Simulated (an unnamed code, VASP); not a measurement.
## CdHgS2: VASP beside the unnamed code

```
Cd S Hg
1.0
    -2.88919    2.88919    5.79163
     2.88919   -2.88919    5.79163
     2.88919    2.88919   -5.79163
Cd S Hg
2 4 2
Cartesian
  0.0000 0.0000 0.0000
  0.0000 2.8892 2.8958
  1.4240 1.4446 1.4479
  1.4446 -1.4651 4.3437
  1.4651 1.4446 7.2395
  -1.4446 1.4651 4.3437
  0.0000 0.0000 5.7916
  2.8892 0.0000 2.8958
```

Alike in both runs: task single point; functional r2SCAN; k mesh 6 × 6 × 6; no spin polarisation.

|  | VASP | unnamed code |
| --- | --- | --- |
| version | VASP 6.6.1 | unnamed code |
| potentials or method | VASP PAW PBE potentials, release 64 (Cd, S, Hg) | plane waves, PAW |
| plane-wave cutoff (eV) | 520 | 500 |
| occupations | gaussian, width 0.01 eV | fixed |
| valence electrons in the cell | 72 | 104 |

|  | VASP | unnamed code | unnamed code less VASP |
| --- | --- | --- | --- |
| gap on the k mesh at the Fermi level (eV) | 0.75 | 0.75 | +0.001 |
| pressure (GPa) | 4.6 | 4.2 | -0.37 |

VASP's potentials were made for PBE, not for r2SCAN. VASP's potentials hold 72 valence electrons a cell and the unnamed code's 104, so a difference there can come from the potentials and not from the codes.

Spin-orbit coupling is off throughout.

Run times:

|  | VASP | unnamed code |
| --- | --- | --- |
| wall time | not given | 34 s |
| run on | 1 core | 2 threads |
| processor | virtual AMD Turin | Arm Neoverse V1 |
| launch command | `mpirun -np 1 vasp_std > vasp.out` | `dft run input.yaml --threads 2 --pin off --max-ram 3686MiB --backend cpu --events-out ev --progress --plain --runs-dir out` |

Each time is that of a single run on a shared host, so it is rough. A time includes anything else that the run computed. The unnamed code was a development build. These times show the scale of the cost.
